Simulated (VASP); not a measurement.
# Ge2TeO4 (P-4m2) in VASP: notebook

Ge2TeO4 is run at these levels: PBE; tasks: single point, relaxation of cell and atoms.

Program: VASP 6.6.1. These are calculated values, not measurements. Logs are shortened: lines on timing, memory, paths and dates and some standing lists are left out, and cuts for length are marked.

### Step 1. The cell of the first run

The structure is tetragonal, space group P-4m2 (No. 115). Conventional cell: a = 3.668 Å, b = 3.668 Å, c = 7.968 Å, α = 90.00°, β = 90.00°, γ = 90.00°. Ge (site symmetry 2mm) has 4 O at 2.10 Å within 2.8 Å. Within 2.8 Å of Te (site symmetry -4m2) lie 4 O at 2.08 Å. Within 2.8 Å of O (site symmetry 2mm) lie 2 Te at 2.08 Å. Within 2.8 Å of O (site symmetry -4m2) lie 4 Ge at 2.10 Å and 4 O at 2.59 Å. O (site symmetry -4m2) has 4 Ge at 2.10 Å and 4 O at 2.59 Å within 2.8 Å.

The cell was generated, and may not be a known phase.

### Step 2. Single point, PBE

File INCAR:

```
SYSTEM = Ge2TeO4
ALGO = Normal
EDIFF = 1E-6
ENCUT = 600
GGA = PE
GGA_COMPAT = .False.
ISIF = 2
ISMEAR = 0
LASPH = .True.
LCHARG = .False.
LREAL = .False.
LWAVE = .False.
NBANDS = 38
NELM = 120
PREC = Accurate
SIGMA = 0.15
```

File KPOINTS:

```
k-points
0
Gamma
  3 3 2
  0 0 0
```

File POSCAR:

```
Ge2TeO4
1.0
    3.6679547655      0.0000000000      0.0000000000
    0.0000000000      3.6679547655      0.0000000000
    0.0000000000      0.0000000000      7.9682514177
Ge Te O
2 1 4
Direct
    0.0000000000      0.5000000000      0.1274529128
    0.5000000000      0.0000000000      0.8725470872
    0.5000000000      0.5000000000      0.5000000000
    0.5000000000      0.0000000000      0.3775372638
    0.0000000000      0.5000000000      0.6224627362
    0.5000000000      0.5000000000      0.0000000000
    0.0000000000      0.0000000000      0.0000000000
```

Potentials or basis: VASP PAW PBE potentials, release 64 (Ge_d, Te, O).

Started as:

```
$ cat potpaw_PBE.64/Ge_d/POTCAR potpaw_PBE.64/Te/POTCAR potpaw_PBE.64/O/POTCAR > POTCAR
$ mpirun -np 1 vasp_std > vasp.out
```

OUTCAR:

```text
SYSTEM = Ge2TeO4
   EDIFF = 1E-6
   ENCUT = 600
   GGA = PE
   ISIF = 2
   ISMEAR = 0
   LASPH = .True.
   LREAL = .False.
   NELM = 120
   PREC = Accurate

 ion  position               nearest neighbor table
   1  0.000  0.500  0.127-   6 2.10   7 2.10   7 2.10   6 2.10
   2  0.500  0.000  0.873-   6 2.10   7 2.10   6 2.10   7 2.10
   3  0.500  0.500  0.500-   4 2.08   5 2.08   4 2.08   5 2.08
   4  0.500  0.000  0.378-   3 2.08   3 2.08
   5  0.000  0.500  0.622-   3 2.08   3 2.08
   6  0.500  0.500  0.000-   1 2.10   2 2.10   2 2.10   1 2.10
   7  0.000  0.000  0.000-   1 2.10   2 2.10   1 2.10   2 2.10

  LATTYP: Found a simple tetragonal cell.
 ALAT       =     3.6679547655
 C/A-ratio  =     2.1723963154

  Lattice vectors:

 A1 = (   3.6679547655,   0.0000000000,   0.0000000000)
 A2 = (   0.0000000000,   3.6679547655,   0.0000000000)
 A3 = (   0.0000000000,   0.0000000000,   7.9682514177)

Analysis of symmetry for initial positions (statically):
=====================================================================
 Subroutine PRICEL returns:
 Original cell was already a primitive cell.

 Routine SETGRP: Setting up the symmetry group for a
 simple tetragonal supercell.

 Subroutine GETGRP returns: Found  8 space group operations
 (whereof  8 operations were pure point group operations)
 out of a pool of 16 trial point group operations.

The static configuration has the point symmetry D_2d.

Analysis of symmetry for dynamics (positions and initial velocities):
=====================================================================
 Subroutine PRICEL returns:
 Original cell was already a primitive cell.

 Routine SETGRP: Setting up the symmetry group for a
 simple tetragonal supercell.

 Subroutine GETGRP returns: Found  8 space group operations
 (whereof  8 operations were pure point group operations)
 out of a pool of 16 trial point group operations.

The dynamic configuration has the point symmetry D_2d.

 Subroutine INISYM returns: Found  8 space group operations
 (whereof  8 operations are pure point group operations),
 and found     1 'primitive' translations

----------------------------------------------------------------------------------------

                                     Primitive cell

  volume of cell :     107.2040

  direct lattice vectors                    reciprocal lattice vectors
     3.667954766  0.000000000  0.000000000     0.272631497  0.000000000  0.000000000
     0.000000000  3.667954766  0.000000000     0.000000000  0.272631497  0.000000000
     0.000000000  0.000000000  7.968251418     0.000000000  0.000000000  0.125498048

  length of vectors
     3.667954766  3.667954766  7.968251418     0.272631497  0.272631497  0.125498048

  position of ions in fractional coordinates (direct lattice)
     0.000000000  0.500000000  0.127452913
     0.500000000  0.000000000  0.872547087
     0.500000000  0.500000000  0.500000000
     0.500000000  0.000000000  0.377537264
     0.000000000  0.500000000  0.622462736
     0.500000000  0.500000000  0.000000000
     0.000000000  0.000000000  0.000000000

  ion indices of the primitive-cell ions
   primitive index   ion index
                 1           1
                 2           2
                 3           3
                 4           4
                 5           5
                 6           6
                 7           7

----------------------------------------------------------------------------------------

 KPOINTS: k-points

Automatic generation of k-mesh.
 Grid dimensions read from file:
 generate k-points for:    3    3    2

 Generating k-lattice:

  Cartesian coordinates                     Fractional coordinates (reciprocal lattice)
     0.090877166  0.000000000  0.000000000     0.333333333  0.000000000  0.000000000
     0.000000000  0.090877166  0.000000000     0.000000000  0.333333333  0.000000000
     0.000000000  0.000000000  0.062749024     0.000000000  0.000000000  0.500000000

  Length of vectors
     0.090877166  0.090877166  0.062749024

  Shift w.r.t. Gamma in fractional coordinates (k-lattice)
     0.000000000  0.000000000  0.000000000

 Subroutine IBZKPT returns following result:
 ===========================================

 Found      6 irreducible k-points:

 Following reciprocal coordinates:
            Coordinates               Weight
  0.000000  0.000000  0.000000      1.000000
  0.333333  0.000000  0.000000      4.000000
  0.333333  0.333333  0.000000      4.000000
  0.000000  0.000000  0.500000      1.000000
  0.333333  0.000000  0.500000      4.000000
  0.333333  0.333333  0.500000      4.000000
   k-points           NKPTS =      6   k-points in BZ     NKDIM =      6   number of bands    NBANDS=     38
   number of dos      NEDOS =    301   number of ions     NIONS =      7
   total plane-waves  NPLWV =  57600
   dimension x,y,z NGX =    30 NGY =   30 NGZ =   64
   dimension x,y,z NGXF=    60 NGYF=   60 NGZF=  128
   ions per type =               2   1   4
   NGX,Y,Z   is equivalent  to a cutoff of  13.60, 13.60, 13.35 a.u.
   NGXF,Y,Z  is equivalent  to a cutoff of  27.19, 27.19, 26.71 a.u.
 SYSTEM =  Ge2TeO4
   PREC   = accura    normal or accurate (medium, high low for compatibility)
   ISTART =      0    job   : 0-new  1-cont  2-samecut
   ICHARG =      2    charge: 1-file 2-atom 10-const
   ISPIN  =      1    spin polarized calculation?
   LNONCOLLINEAR =      F non collinear calculations
   LSORBIT =      F    spin-orbit coupling
   LASPH  =      T    aspherical Exc in radial PAW
   ENCUT  =  600.0 eV  44.10 Ry    6.64 a.u.   7.33  7.33 15.91*2*pi/ulx,y,z
   NELM   =    120;   NELMIN=  2; NELMDL= -5     # of ELM steps
   EDIFF  = 0.1E-05   stopping-criterion for ELM
   LREAL  =      F    real-space projection
[... 7 lines left out ...]
   TEBEG  =    0.0;   TEEND  =   0.0 temperature during run
   PSTRESS=    0.0 pullay stress
   NELECT =      58.0000    total number of electrons
   NUPDOWN=      -1.0000    fix difference up-down
   EMIN   =  10.00;   EMAX   =-10.00  energy-range for DOS
   EFERMI =   0.00;   METHOD = LEGACY
   ISMEAR =     0;   SIGMA  =   0.15  broadening in eV -4-tet -1-fermi 0-gaus
   EFERMI_NEDOS =   21; number of points for ismear=-14 and -15
   IALGO  =     38    algorithm
   IMIX   =      4    mixing-type and parameters
     AMIX     =   0.40;   BMIX     =  1.00
     AMIX_MAG =   1.60;   BMIX_MAG =  1.00
  volume/ion in A,a.u.               =      15.31       103.35
  Fermi-wavevector in a.u.,A,eV,Ry     =   1.333973  2.520844 24.211364  1.779485
  Thomas-Fermi vector in A             =   2.462791
   LORBIT       =      0    0 simple, 1 ext, 2 COOP (PROOUT), +10 PAW based schemes
   GGA     = PE    functional components
   LHFCALC =     F    Hartree Fock is set to
   AEXX    =    0.0000 exact exchange contribution
   IVDW    =     0    specifies the selected vdW correction
   LEPSILON=     F    determine dielectric tensor
   LRPA    =     F    only Hartree local field effects (RPA)
 non-spin polarized calculation
 Gauss-broadening in eV      SIGMA  =   0.15
  energy-cutoff  :      600.00
  volume of cell :      107.20
 maximum number of plane-waves:      3624
 NGX is ok and might be reduce to    30

 number of electron      58.0000010 magnetization

 Free energy of the ion-electron system (eV)
  ---------------------------------------------------
  ext. energy  EPLUGINS =         0.00000000
  ---------------------------------------------------
  free energy    TOTEN  =       -38.04453212 eV

  energy without entropy =      -38.02645435  energy(sigma->0) =      -38.03549324

 E-fermi :   4.7536     XC(G=0): -10.1200

 val. band max:        4.6648191079   @ k =   0.3333   0.3333   0.5000
 cond. band min:       5.1166451274   @ k =   0.0000   0.0000   0.0000
 fundamental gap:      0.4518260195
 Fermi energy:         4.7536380533

 k-point     1 :       0.0000    0.0000    0.0000
  band No.  band energies     occupation
      1     -19.6860      2.00000
      2     -19.5758      2.00000
      3     -19.5592      2.00000
      4     -19.5519      2.00000
      5     -19.5519      2.00000
      6     -19.5401      2.00000
[... 30 lines left out ...]
     37      11.8066      0.00000
     38      11.9861      0.00000

 k-point     2 :       0.3333    0.0000    0.0000
  band No.  band energies     occupation
      1     -19.6568      2.00000
      2     -19.5922      2.00000
      3     -19.5638      2.00000
      4     -19.5617      2.00000
      5     -19.5477      2.00000
      6     -19.5435      2.00000
[... 30 lines left out ...]
     37      10.6606      0.00000
     38      11.7822      0.00000

 k-point     3 :       0.3333    0.3333    0.0000
  band No.  band energies     occupation
      1     -19.6394      2.00000
      2     -19.6033      2.00000
      3     -19.5642      2.00000
      4     -19.5593      2.00000
      5     -19.5592      2.00000
      6     -19.5578      2.00000
[... 30 lines left out ...]
     37      11.3434      0.00000
     38      11.6206      0.00000

 k-point     4 :       0.0000    0.0000    0.5000
  band No.  band energies     occupation
      1     -19.6860      2.00000
      2     -19.5758      2.00000
      3     -19.5592      2.00000
      4     -19.5518      2.00000
      5     -19.5518      2.00000
      6     -19.5401      2.00000
[... 30 lines left out ...]
     37      11.8637      0.00000
     38      12.0449      0.00000

 k-point     5 :       0.3333    0.0000    0.5000
  band No.  band energies     occupation
      1     -19.6568      2.00000
      2     -19.5922      2.00000
      3     -19.5638      2.00000
      4     -19.5617      2.00000
      5     -19.5477      2.00000
      6     -19.5435      2.00000
[... 30 lines left out ...]
     37      10.6965      0.00000
     38      11.7711      0.00000

 k-point     6 :       0.3333    0.3333    0.5000
  band No.  band energies     occupation
      1     -19.6394      2.00000
      2     -19.6033      2.00000
      3     -19.5642      2.00000
      4     -19.5593      2.00000
      5     -19.5592      2.00000
      6     -19.5578      2.00000
[... 30 lines left out ...]
     37      11.0836      0.00000
     38      11.5635      0.00000

------------------------ aborting loop because EDIFF is reached ----------------------------------------

  FORCE on cell =-STRESS in cart. coord.  units (eV):
  Direction    XX          YY          ZZ          XY          YZ          ZX
  --------------------------------------------------------------------------------------
  -------------------------------------------------------------------------------------
  Total        0.0950562      0.0950562     -0.0517527      0.0000000      0.0000000      0.0000000
  in kB        1.4206267      1.4206267     -0.7734501      0.0000000      0.0000000      0.0000000
  external PRESSURE =       0.6892678 kB  Pullay stress =       0.0000000 kB

 VOLUME and BASIS-vectors are now :
 -----------------------------------------------------------------------------
  energy-cutoff  :      600.00
  volume of cell :      107.20
      direct lattice vectors                 reciprocal lattice vectors
     3.667954766  0.000000000  0.000000000     0.272631497  0.000000000  0.000000000
     0.000000000  3.667954766  0.000000000     0.000000000  0.272631497  0.000000000
     0.000000000  0.000000000  7.968251418     0.000000000  0.000000000  0.125498048

 POSITION                                       TOTAL-FORCE (eV/Angst)
 -----------------------------------------------------------------------------------
      0.00000      1.83398      1.01558         0.000000     -0.000000      0.075069
      1.83398      0.00000      6.95267         0.000000      0.000000     -0.075069
      1.83398      1.83398      3.98413         0.000000      0.000000      0.000000
      1.83398      0.00000      3.00831         0.000000     -0.000000      0.019203
      0.00000      1.83398      4.95994         0.000000     -0.000000     -0.019203
      1.83398      1.83398      0.00000         0.000000     -0.000000      0.000000
      0.00000      0.00000      0.00000         0.000000     -0.000000      0.000000
 -----------------------------------------------------------------------------------
    total drift:                                0.000000      0.000000      0.000000

  FREE ENERGIE OF THE ION-ELECTRON SYSTEM (eV)
  ---------------------------------------------------
  free  energy   TOTEN  =       -38.0445321218 eV

  energy  without entropy=      -38.0264543496  energy(sigma->0) =      -38.03549324
```

Run time: 50 s. Hardware: 1 thread of Intel Xeon (Emerald Rapids), shared host; peak memory 0.24 GiB.

Results:

| Item | Value |
| --- | --- |
| Free energy | -38.0445 eV |
| Pressure | 0.1 GPa |
| Largest force | 0.075 eV/Å |
| Band gap on the k mesh | zero (bands 29 and 30 overlap by 0.21 eV) |

Forces in eV/Å, atoms in the order of the input:
```
Ge   0.000  0.000  0.075
Ge   0.000  0.000 -0.075
Te   0.000  0.000  0.000
O    0.000  0.000  0.019
O    0.000  0.000 -0.019
O    0.000  0.000  0.000
O    0.000  0.000  0.000
```

Levels at points of the mesh, in eV from the Fermi level:
```tsv
k point	band 26	band 27	band 28	band 29	band 30	band 31	band 32	band 33
(0.00, 0.00, 0.00)	-2.60	-2.60	-1.59	-1.25	0.36	3.05	3.12	4.48
(0.00, 0.00, 0.50)	-2.60	-2.45	-2.34	-0.52	-0.30	2.31	3.99	4.79
```

Caveat: the k points lie up to 0.57 Å⁻¹ apart; spin-orbit coupling is left out, which moves the levels of the heavy elements.

### Step 3. Relaxation of cell and atoms, PBE

This run uses another cell than the first one, of 14.77 Å³/atom.

File INCAR:

```
SYSTEM = Ge2TeO4
PREC = Accurate
ENCUT = 600
EDIFF = 1E-7
ISMEAR = 0
SIGMA = 0.15
LREAL = .FALSE.
LASPH = .TRUE.
NELM = 120
ALGO = Normal
ISIF = 3
LWAVE = .FALSE.
LCHARG = .FALSE.
GGA = PE
IBRION = 2
NSW = 36
EDIFFG = -0.08
GGA_COMPAT = .FALSE.
NELMIN = 4
```

File KPOINTS:

```
regular mesh
0
G
  3 3 2
  0 0 0
```

File POSCAR:

```
Ge2TeO4
1.0
    3.5926521600      0.0000000000      0.0000000000
    0.0000000000      3.5926521600      0.0000000000
    0.0000000000      0.0000000000      8.0078476500
Ge Te O
2 1 4
Direct
    0.0000000000      0.5000000000      0.2612232300
    0.5000000000      0.0000000000      0.7387767700
    0.5000000000      0.5000000000      0.5000000000
    0.5000000000      0.0000000000      0.3609859300
    0.0000000000      0.5000000000      0.6390140700
    0.5000000000      0.5000000000      0.0000000000
    0.0000000000      0.0000000000      0.0000000000
```

Potentials or basis: VASP PAW PBE potentials, release 64 (Ge_d, Te, O).

Started as:

```
$ cat potpaw_PBE.64/Ge_d/POTCAR potpaw_PBE.64/Te/POTCAR potpaw_PBE.64/O/POTCAR > POTCAR
$ mpirun -np 1 vasp_std > vasp.out
```

Run time: 12 min. Hardware: 1 thread of Intel Xeon 8481C, shared host; peak memory 0.25 GiB.

The run converged. Its results:

| Item | Value |
| --- | --- |
| Free energy | -38.0382 eV |
| Relaxed volume | 15.15 Å³/atom |
| Relaxed cell | a = 3.668 Å, b = 3.668 Å, c = 7.884 Å, α = 90.00°, β = 90.00°, γ = 90.00° |
| Space group after relaxing (to 0.1 Å) | P-4m2 (No. 115) |
| Energy gained by relaxing | 1455.5 meV/atom |
| Ionic steps | 18 |
| Pressure after relaxing | 0.1 GPa |
| Largest force after relaxing | 0.063 eV/Å |
| Band gap on the k mesh | zero (bands 29 and 30 overlap by 0.19 eV) |

Forces in eV/Å, atoms in the order of the input:
```
Ge   0.000  0.000 -0.063
Ge   0.000  0.000  0.063
Te   0.000  0.000  0.000
O    0.000  0.000  0.033
O    0.000  0.000 -0.033
O    0.000  0.000  0.000
O    0.000  0.000  0.000
```

Stress tensor (GPa, compression positive):
```
 0.13  0.00  0.00
 0.00  0.13  0.00
 0.00  0.00 -0.01
```

Step by step:
```csv
step,energy change (eV),largest force (eV/Å),pressure (GPa),volume (Å³)
1,0.0000,6.5318,6.66,103.36
2,-3.9761,5.2723,-9.86,112.62
3,-7.0504,3.1400,-18.62,128.35
4,-9.0996,0.8018,-11.40,116.05
5,-9.2420,0.9641,-7.55,112.41
6,-9.7302,0.9231,-4.36,107.49
7,-10.0838,0.6009,1.92,100.78
8,-10.0914,0.4531,3.78,99.23
9,-10.0927,0.4891,3.35,99.58
10,-10.1416,0.3098,0.93,101.16
11,-10.1417,0.3481,0.81,101.24
12,-10.1556,0.2552,0.37,102.06
13,-10.1695,0.2693,-0.76,104.45
14,-10.1769,0.1893,0.46,104.31
15,-10.1770,0.2009,0.55,104.31
16,-10.1843,0.1244,0.31,105.01
17,-10.1866,0.1138,0.10,105.65
18,-10.1886,0.0632,0.08,106.06
```

Final structure:
```cif
data_structure
_symmetry_space_group_name_H-M 'P 1'
_symmetry_Int_Tables_number 1
_cell_length_a 3.6678
_cell_length_b 3.6678
_cell_length_c 7.8843
_cell_angle_alpha 90.000
_cell_angle_beta 90.000
_cell_angle_gamma 90.000
_cell_volume 106.06
loop_
_atom_site_label
_atom_site_type_symbol
_atom_site_fract_x
_atom_site_fract_y
_atom_site_fract_z
_atom_site_occupancy
Ge1 Ge 0.00000 0.50000 0.12943 1
Ge2 Ge 0.50000 0.00000 0.87057 1
Te1 Te 0.50000 0.50000 0.50000 1
O1 O 0.50000 0.00000 0.37595 1
O2 O 0.00000 0.50000 0.62405 1
O3 O 0.50000 0.50000 0.00000 1
O4 O 0.00000 0.00000 0.00000 1
```

Levels at points of the mesh, in eV from the Fermi level:
```
           k point  band 27  band 28  band 29  band 30  band 31  band 32
(0.00, 0.00, 0.00)    -2.59    -1.55    -1.30     0.42     3.08     3.25
(0.00, 0.00, 0.50)    -2.41    -2.32    -0.52    -0.28     2.38     4.09
```

Caveat: the k points lie up to 0.57 Å⁻¹ apart in the final cell; spin-orbit coupling is left out, which moves the levels of the heavy elements; the relaxation stopped at a loose force limit of 0.08 eV/Å, so its end isn't a converged minimum.

The gap in the log of VASP goes by the Fermi energy; the results here count the filled bands.